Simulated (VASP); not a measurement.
# BN in VASP: further runs

Runs on BN. Level: LDA. Tasks: single point.

Everything below comes from runs of VASP 6.6.1. Logs are shortened: lines on timing, memory, paths and dates and some standing lists are left out, and cuts for length are marked.

## 1. The cell of the first run

The cell holds a slab with vacuum, 2 atoms: a = 2.349 Å, b = 2.349 Å, c = 28.000 Å, α = 90.00°, β = 90.00°, γ = 120.00°.

## 2. Single point, LDA

Input file INCAR:

```
PREC     = Accurate       # precision mode
ENCUT    = 520            # plane-wave cutoff, eV
EDIFF    = 1E-6           # SCF threshold, eV
ISMEAR   = 0              # smearing method
SIGMA    = 0.02           # smearing width, eV
LREAL    = F              # projectors in reciprocal space
LASPH    = T              # aspherical terms in the spheres
NELM     = 120            # most SCF steps
ALGO     = Normal         # electronic algorithm
ISIF     = 2              # what is computed and relaxed
LWAVE    = F              # write WAVECAR
LCHARG   = F              # write CHGCAR
LDIPOL   = T            
IDIPOL   = 3            
DIPOL    = 0.5 0.5 0.500
NBANDS   = 11             # bands
GGA_COMPAT= F            
NELMDL   = -8
```

Input file KPOINTS:

```
regular mesh
0
Gamma
  12 12 1
```

Input file POSCAR:

```
BN
1.0
    2.3490000000      0.0000000000      0.0000000000
   -1.1745000000      2.0342936735      0.0000000000
    0.0000000000      0.0000000000     28.0000000000
B N
1 1
Direct
    0.3333333333      0.6666666667      0.5051071429
    0.6666666667      0.3333333333      0.4948928571
```

Potentials or basis: VASP PAW LDA potentials, release 64 (B, N).

Launch:

```bash
> cat potpaw_LDA.64/B/POTCAR potpaw_LDA.64/N/POTCAR > POTCAR
> mpirun -np 1 vasp_std > vasp.out
```

OUTCAR:

```text
PREC = Accurate
   ENCUT = 520
   EDIFF = 1E-6
   ISMEAR = 0
   LREAL = F
   LASPH = T
   NELM = 120
   ISIF = 2
   NELMDL = -8

 ion  position               nearest neighbor table
   1  0.333  0.667  0.505-   2 1.39   2 1.39   2 1.39
   2  0.667  0.333  0.495-   1 1.39   1 1.39   1 1.39

  LATTYP: Found a hexagonal cell.
 ALAT       =     2.3490000000
 C/A-ratio  =    11.9199659430

  Lattice vectors:

 A1 = (   2.3490000000,   0.0000000000,   0.0000000000)
 A2 = (  -1.1745000000,   2.0342936735,   0.0000000000)
 A3 = (   0.0000000000,   0.0000000000,  28.0000000000)

Analysis of symmetry for initial positions (statically):
=====================================================================
 Subroutine PRICEL returns:
 Original cell was already a primitive cell.

 Routine SETGRP: Setting up the symmetry group for a
 hexagonal supercell.

 Subroutine GETGRP returns: Found  6 space group operations
 (whereof  6 operations were pure point group operations)
 out of a pool of 24 trial point group operations.

The static configuration has the point symmetry C_3v.

Analysis of symmetry for dynamics (positions and initial velocities):
=====================================================================
 Subroutine PRICEL returns:
 Original cell was already a primitive cell.

 Routine SETGRP: Setting up the symmetry group for a
 hexagonal supercell.

 Subroutine GETGRP returns: Found  6 space group operations
 (whereof  6 operations were pure point group operations)
 out of a pool of 24 trial point group operations.

The dynamic configuration has the point symmetry C_3v.

 Subroutine INISYM returns: Found  6 space group operations
 (whereof  6 operations are pure point group operations),
 and found     1 'primitive' translations

----------------------------------------------------------------------------------------

                                     Primitive cell

  volume of cell :     133.7996

  direct lattice vectors                    reciprocal lattice vectors
     2.349000000  0.000000000  0.000000000     0.425713069  0.245785555  0.000000000
    -1.174500000  2.034293674  0.000000000     0.000000000  0.491571110  0.000000000
     0.000000000  0.000000000 28.000000000     0.000000000  0.000000000  0.035714286

  length of vectors
     2.349000000  2.349000000 28.000000000     0.491571110  0.491571110  0.035714286

  position of ions in fractional coordinates (direct lattice)
     0.333333333  0.666666667  0.505107143
     0.666666667  0.333333333  0.494892857

[... 86 lines left out ...]
   EFERMI_NEDOS =   21; number of points for ismear=-14 and -15
   IALGO  =     38    algorithm
   IMIX   =      4    mixing-type and parameters
     AMIX     =   0.40;   BMIX     =  1.00
     AMIX_MAG =   1.60;   BMIX_MAG =  1.00
  volume/ion in A,a.u.               =      66.90       451.46
  Fermi-wavevector in a.u.,A,eV,Ry     =   0.640157  1.209722  5.575683  0.409801
  Thomas-Fermi vector in A             =   1.706071
   LORBIT       =      0    0 simple, 1 ext, 2 COOP (PROOUT), +10 PAW based schemes
   GGA     = CA    functional components
   LHFCALC =     F    Hartree Fock is set to
   AEXX    =    0.0000 exact exchange contribution
   IVDW    =     0    specifies the selected vdW correction
   LEPSILON=     F    determine dielectric tensor
   LRPA    =     F    only Hartree local field effects (RPA)
 non-spin polarized calculation
 Gauss-broadening in eV      SIGMA  =   0.02
  energy-cutoff  :      520.00
  volume of cell :      133.80
 maximum number of plane-waves:      3699
 NGX is ok and might be reduce to    18
   NGX =  9   NGY =  9   NGZ =105

 dipolmoment           0.000000      0.000000      0.000000 electrons x Angstroem

 number of electron       8.0000002 magnetization

 dipolmoment           0.000000      0.000000     -0.060516 electrons x Angstroem

 Free energy of the ion-electron system (eV)
  ---------------------------------------------------
  ext. energy  EPLUGINS =         0.00000000
  ---------------------------------------------------
  free energy    TOTEN  =       -18.23096075 eV

  energy without entropy =      -18.23096075  energy(sigma->0) =      -18.23096075

 E-fermi :  -4.6306     XC(G=0):  -1.6448

 val. band max:       -4.7848637607   @ k =   0.3333   0.3333   0.0000
 cond. band min:      -1.4936855080   @ k =   0.0000   0.0000   0.0000
 fundamental gap:      3.2911782527
 Fermi energy:        -4.6306334965

 k-point     1 :       0.0000    0.0000    0.0000
  band No.  band energies     occupation
      1     -23.2760      2.00000
      2     -11.0290      2.00000
      3      -5.1651      2.00000
      4      -5.1651      2.00000
      5      -1.4937      0.00000
      6       0.0682      0.00000
      7       0.6479      0.00000
      8       1.4944      0.00000
      9       2.0211      0.00000
     10       2.6281      0.00000
     11       2.8156      0.00000
[... 239 lines left out ...]
 k-point    19 :       0.3333    0.3333    0.0000
  band No.  band energies     occupation
      1     -18.6517      2.00000
      2     -13.3364      2.00000
      3     -11.8661      2.00000
      4      -4.7849      2.00000
      5      -0.1826      0.00000
      6       6.5899      0.00000
      7      10.1800      0.00000
      8      10.6881      0.00000
      9      11.3856      0.00000
     10      12.0850      0.00000
     11      12.1630      0.00000

------------------------ aborting loop because EDIFF is reached ----------------------------------------

 vacuum level on the upper side and lower side of the slab       (xc-potential included)        -1.133         1.115

  FORCE on cell =-STRESS in cart. coord.  units (eV):
  Direction    XX          YY          ZZ          XY          YZ          ZX
  --------------------------------------------------------------------------------------
  -------------------------------------------------------------------------------------
  Total        7.1789035      7.1789035     -1.1419020      0.0000000      0.0000000      0.0000000
  in kB       85.9634830     85.9634830    -13.6736578      0.0000000      0.0000000      0.0000000
  external PRESSURE =      52.7511027 kB  Pullay stress =       0.0000000 kB

 VOLUME and BASIS-vectors are now :
 -----------------------------------------------------------------------------
  energy-cutoff  :      520.00
  volume of cell :      133.80
      direct lattice vectors                 reciprocal lattice vectors
     2.349000000  0.000000000  0.000000000     0.425713069  0.245785555  0.000000000
    -1.174500000  2.034293674  0.000000000     0.000000000  0.491571110  0.000000000
     0.000000000  0.000000000 28.000000000     0.000000000  0.000000000  0.035714286

 POSITION                                       TOTAL-FORCE (eV/Angst)
 -----------------------------------------------------------------------------------
     -0.00000      1.35620     14.14300         0.000000      0.000000     -3.929370
      1.17450      0.67810     13.85700        -0.000000     -0.000000      3.929370
 -----------------------------------------------------------------------------------
    total drift:                                0.000000     -0.000000      0.000145

  FREE ENERGIE OF THE ION-ELECTRON SYSTEM (eV)
  ---------------------------------------------------
  free  energy   TOTEN  =       -18.2309607545 eV

  energy  without entropy=      -18.2309607545  energy(sigma->0) =      -18.23096075

 vacuum level on the upper side and lower side of the slab        -0.092         2.201
```

OSZICAR:

```text
N       E                     dE             d eps       ncg     rms          rms(c)
DAV:   1     0.484794814058E+02    0.48479E+02   -0.36186E+03   498   0.518E+02
DAV:   2    -0.159304904838E+02   -0.64410E+02   -0.53443E+02   587   0.112E+02
DAV:   3    -0.211488944592E+02   -0.52184E+01   -0.52144E+01   608   0.403E+01
[... 17 lines left out ...]
DAV:  21    -0.182309446212E+02   -0.34213E-04   -0.14576E-06   508   0.490E-03    0.721E-04
DAV:  22    -0.182309526490E+02   -0.80278E-05   -0.76410E-08   513   0.104E-03    0.842E-04
DAV:  23    -0.182309588574E+02   -0.62084E-05   -0.94247E-08   477   0.165E-03    0.309E-04
DAV:  24    -0.182309604467E+02   -0.15893E-05   -0.19070E-08   516   0.663E-04    0.106E-04
DAV:  25    -0.182309607545E+02   -0.30776E-06   -0.25289E-09   524   0.191E-04
   1 F= -.18230961E+02 E0= -.18230961E+02  d E =-.233746E-29
```

It took 36 s on 1 thread of Intel Xeon Platinum 8375C at 2.90GHz (Ice Lake), shared host; peak memory 0.2 GiB.

Results:

```yaml
Free_energy: -18.2310 eV
Largest_force: 3.929 eV/Å
Band_gap_on_the_k_mesh: 3.29 eV, indirect (least direct gap 3.67 eV)
```

Forces on the atoms (eV/Å):
```
B    0.000  0.000 -3.929
N    0.000  0.000  3.929
```

Levels at points of the mesh, in eV from the valence-band top:
```tsv
k point	band 2	band 3	band 4	band 5	band 6	band 7
(0.00, 0.00, 0.00)	-6.24	-0.38	-0.38	3.29	4.85	5.43
(0.50, 0.00, 0.00)	-9.37	-3.73	-1.03	4.22	10.92	12.75
```

## 3. Single point, LDA

Input file INCAR:

```
SYSTEM = BN
PREC = Accurate ; ENCUT = 520
EDIFF = 1E-6 ; ISMEAR = 0
SIGMA = 0.02 ; LREAL = .FALSE.
LASPH = .TRUE. ; NELM = 120
ALGO = Normal ; ISIF = 2
LWAVE = .FALSE. ; LCHARG = .FALSE.
LDIPOL = .TRUE. ; IDIPOL = 3
DIPOL = 0.5 0.5 0.500 ; NBANDS = 11
GGA_COMPAT = .FALSE. ; NELMDL = -8
```

Input file KPOINTS:

```
Automatic mesh
0
G
  12 12 1
  0 0 0
```

Input file POSCAR:

```
BN
1.0
    2.3490000000      0.0000000000      0.0000000000
   -1.1745000000      2.0342936735      0.0000000000
    0.0000000000      0.0000000000     28.0000000000
B N
1 1
Direct
    0.3333333333      0.6666666667      0.5101964286
    0.6666666667      0.3333333333      0.4898035714
```

Potentials or basis: VASP PAW LDA potentials, release 64 (B, N).

Launch:

```bash
> cat potpaw_LDA.64/B/POTCAR potpaw_LDA.64/N/POTCAR > POTCAR
> mpirun -np 1 vasp_std > vasp.out
```

It took 33 s on 1 thread of Intel Xeon Platinum 8375C at 2.90GHz (Ice Lake), shared host; peak memory 0.2 GiB.

The run converged. Its results:

```
Free energy            : -16.4669 eV
Largest force          : 8.500 eV/Å
Band gap on the k mesh : 0.16 eV, direct
```

Forces on the atoms (eV/Å):
```
B    0.000  0.000 -8.500
N    0.000  0.000  8.500
```

Levels at points of the mesh, in eV from the valence-band top:
```
           k point  band 1  band 2  band 3  band 4  band 5  band 6  band 7  band 8  band 9
(0.00, 0.00, 0.00)  -19.32   -7.48    0.00    0.00    0.16    2.88    3.37    4.31    5.49
(0.50, 0.00, 0.00)  -15.16   -9.91   -3.28   -2.37    1.52    7.74   11.08   11.61   12.11
```

## 4. Single point, LDA

Input file INCAR:

```
PREC = Accurate
ENCUT = 520
EDIFF = 1E-6
ISMEAR = 0
SIGMA = 0.02
LREAL = False
LASPH = True
NELM = 120
ALGO = Normal
ISIF = 2
LWAVE = False
LCHARG = True
LDIPOL = True
IDIPOL = 3
DIPOL = 0.5 0.5 0.500
LELF = True
LVHAR = True
LVACPOTAV = True
NBANDS = 11
GGA_COMPAT = False
NELMDL = -8
```

Input file KPOINTS:

```
regular mesh
0
Gamma
  12 12 1
```

Input file POSCAR:

```
BN
1.0
    2.3490000000      0.0000000000      0.0000000000
   -1.1745000000      2.0342936735      0.0000000000
    0.0000000000      0.0000000000     28.0000000000
B N
1 1
Direct
    0.3333333333      0.6666666667      0.5153035714
    0.6666666667      0.3333333333      0.4846964286
```

Potentials or basis: VASP PAW LDA potentials, release 64 (B, N).

Launch:

```bash
> cat potpaw_LDA.64/B/POTCAR potpaw_LDA.64/N/POTCAR > POTCAR
> mpirun -np 1 vasp_std > vasp.out
```

OUTCAR:

```text
PREC = Accurate
   ENCUT = 520
   EDIFF = 1E-6
   ISMEAR = 0
   LREAL = False
   LASPH = True
   NELM = 120
   ISIF = 2
   NELMDL = -8

 ion  position               nearest neighbor table
   1  0.333  0.667  0.515-   2 1.60   2 1.60   2 1.60
   2  0.667  0.333  0.485-   1 1.60   1 1.60   1 1.60

  LATTYP: Found a hexagonal cell.
 ALAT       =     2.3490000000
 C/A-ratio  =    11.9199659430

  Lattice vectors:

 A1 = (   2.3490000000,   0.0000000000,   0.0000000000)
 A2 = (  -1.1745000000,   2.0342936735,   0.0000000000)
 A3 = (   0.0000000000,   0.0000000000,  28.0000000000)

Analysis of symmetry for initial positions (statically):
=====================================================================
 Subroutine PRICEL returns:
 Original cell was already a primitive cell.

 Routine SETGRP: Setting up the symmetry group for a
 hexagonal supercell.

 Subroutine GETGRP returns: Found  6 space group operations
 (whereof  6 operations were pure point group operations)
 out of a pool of 24 trial point group operations.

The static configuration has the point symmetry C_3v.

Analysis of symmetry for dynamics (positions and initial velocities):
=====================================================================
 Subroutine PRICEL returns:
 Original cell was already a primitive cell.

 Routine SETGRP: Setting up the symmetry group for a
 hexagonal supercell.

 Subroutine GETGRP returns: Found  6 space group operations
 (whereof  6 operations were pure point group operations)
 out of a pool of 24 trial point group operations.

The dynamic configuration has the point symmetry C_3v.

 Subroutine INISYM returns: Found  6 space group operations
 (whereof  6 operations are pure point group operations),
 and found     1 'primitive' translations

[... 118 lines left out ...]
   LRPA    =     F    only Hartree local field effects (RPA)
 non-spin polarized calculation
 Gauss-broadening in eV      SIGMA  =   0.02
  energy-cutoff  :      520.00
  volume of cell :      133.80
 maximum number of plane-waves:      3699
 NGX is ok and might be reduce to    18
   NGX =  9   NGY =  9   NGZ =105

 dipolmoment           0.000000      0.000000      0.000000 electrons x Angstroem

 number of electron       8.0000001 magnetization

 dipolmoment           0.000000      0.000000     -0.067999 electrons x Angstroem

 Free energy of the ion-electron system (eV)
  ---------------------------------------------------
  ext. energy  EPLUGINS =         0.00000000
  ---------------------------------------------------
  free energy    TOTEN  =       -14.04545113 eV

  energy without entropy =      -14.04453140  energy(sigma->0) =      -14.04499126

 E-fermi :  -4.8010     XC(G=0):  -1.9307

 val. band max:       -4.8039788988   @ k =   0.1667   0.0833   0.0000
 cond. band min:      -4.5816257219   @ k =   0.2500  -0.0000   0.0000
 fundamental gap:      0.2223531770
 Fermi energy:        -4.8010029920

 k-point     1 :       0.0000    0.0000    0.0000
  band No.  band energies     occupation
      1     -23.5541      2.00000
      2     -12.3188      2.00000
      3      -5.9167      2.00000
      4      -3.3631      0.00000
      5      -3.3631      0.00000
      6      -0.5675      0.00000
      7       0.2221      0.00000
      8       1.1549      0.00000
      9       2.1327      0.00000
     10       2.4818      0.00000
     11       2.8322      0.00000
[... 239 lines left out ...]
 k-point    19 :       0.3333    0.3333    0.0000
  band No.  band energies     occupation
      1     -18.1567      2.00000
      2     -11.8863      2.00000
      3     -11.7930      2.00000
      4      -6.6766      2.00000
      5      -2.6823      0.00000
      6       0.2456      0.00000
      7       4.3740      0.00000
      8       9.5477      0.00000
      9       9.9115      0.00000
     10      10.9740      0.00000
     11      11.3179      0.00000

------------------------ aborting loop because EDIFF is reached ----------------------------------------

  FORCE on cell =-STRESS in cart. coord.  units (eV):
  Direction    XX          YY          ZZ          XY          YZ          ZX
  --------------------------------------------------------------------------------------
  -------------------------------------------------------------------------------------
  Total        1.5101042      1.5101042     -6.7697158      0.0000000     -0.0000000      0.0000000
  in kB       18.0826807     18.0826807    -81.0636810      0.0000000     -0.0000000      0.0000000
  external PRESSURE =     -14.9661065 kB  Pullay stress =       0.0000000 kB

 VOLUME and BASIS-vectors are now :
 -----------------------------------------------------------------------------
  energy-cutoff  :      520.00
  volume of cell :      133.80
      direct lattice vectors                 reciprocal lattice vectors
     2.349000000  0.000000000  0.000000000     0.425713069  0.245785555  0.000000000
    -1.174500000  2.034293674  0.000000000     0.000000000  0.491571110  0.000000000
     0.000000000  0.000000000 28.000000000     0.000000000  0.000000000  0.035714286

 POSITION                                       TOTAL-FORCE (eV/Angst)
 -----------------------------------------------------------------------------------
     -0.00000      1.35620     14.42850         0.000000     -0.000000     -7.882854
      1.17450      0.67810     13.57150        -0.000000      0.000000      7.882854
 -----------------------------------------------------------------------------------
    total drift:                               -0.000000      0.000000      0.000030

  FREE ENERGIE OF THE ION-ELECTRON SYSTEM (eV)
  ---------------------------------------------------
  free  energy   TOTEN  =       -14.0454511279 eV

  energy  without entropy=      -14.0445314018  energy(sigma->0) =      -14.04499126

 vacuum level on the upper side and lower side of the slab         0.011         2.586
```

Wall time 34 s (1 thread of Intel Xeon Platinum 8375C at 2.90GHz (Ice Lake), shared host); peak memory 0.2 GiB.

Results:

```yaml
Free_energy: -14.0455 eV
Largest_force: 7.883 eV/Å
Band_gap_on_the_k_mesh: zero (band 4 reaches -3.36 eV, above the bottom of band 5 at -4.80 eV)
```

Forces on the atoms (eV/Å):
```
B    0.000  0.000 -7.883
N    0.000  0.000  7.883
```
